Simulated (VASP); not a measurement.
Wanted: the native input for a VASP 6.6.1 run.

| Property | Result |
| --- | --- |
| Task | relaxation of the atoms |
| Functional | PBEsol |
| Potentials or basis | VASP PAW PBE potentials, release 64 (H) |
| Cutoff | 520 eV |
| k mesh | 1 × 1 × 1 |
| Occupations | gaussian, width 0.005 eV |
| Spin | no spin polarisation |
| Dipole correction | no |
| Further INCAR settings | ALGO = Normal; EDIFF = 1e-06; ISYM = 0; IBRION = 2; EDIFFG = -0.01; NSW = 100 |

The structure of H2 lies in POSCAR:

```
H
1.0
   15.0000000000      0.0000000000      0.0000000000
    0.0000000000     15.5000000000      0.0000000000
    0.0000000000      0.0000000000     16.0000000000
H
2
Direct
    0.4767982093      0.4990469909      0.5011083543
    0.5232017907      0.5009530091      0.4988916457
```

The input as run:

INCAR

```
  PREC = Accurate
  ENCUT = 520
  EDIFF = 1E-6
  ISMEAR = 0
  SIGMA = 0.005
  LREAL = False
  LASPH = True
  NELM = 100
  ALGO = Normal
  ISIF = 2
  LWAVE = False
  LCHARG = False
  GGA = PS
  IBRION = 2
  NSW = 100
  EDIFFG = -0.01
  ISYM = 0
```

KPOINTS

```
regular mesh
0
Gamma
  1 1 1
```

Potentials or basis: VASP PAW PBE potentials, release 64 (H).

Command:

```bash
$ cat potpaw_PBE.64/H/POTCAR > POTCAR
$ mpirun -np 1 vasp_gam > vasp.out
```

It gave:

```json
{
  "Energy gained by relaxing": "35.2 meV/atom",
  "Ionic steps": "17",
  "Largest force after relaxing": "0.003 eV/Å",
  "Gap between the frontier levels": "10.08 eV"
}
```

Caveat: the PAW data sets were made with another functional, which shifts forces and pressure a little.

Run time: 27 min on 1 thread of Intel Xeon 8259CL (shared host), peak memory 2 GiB.
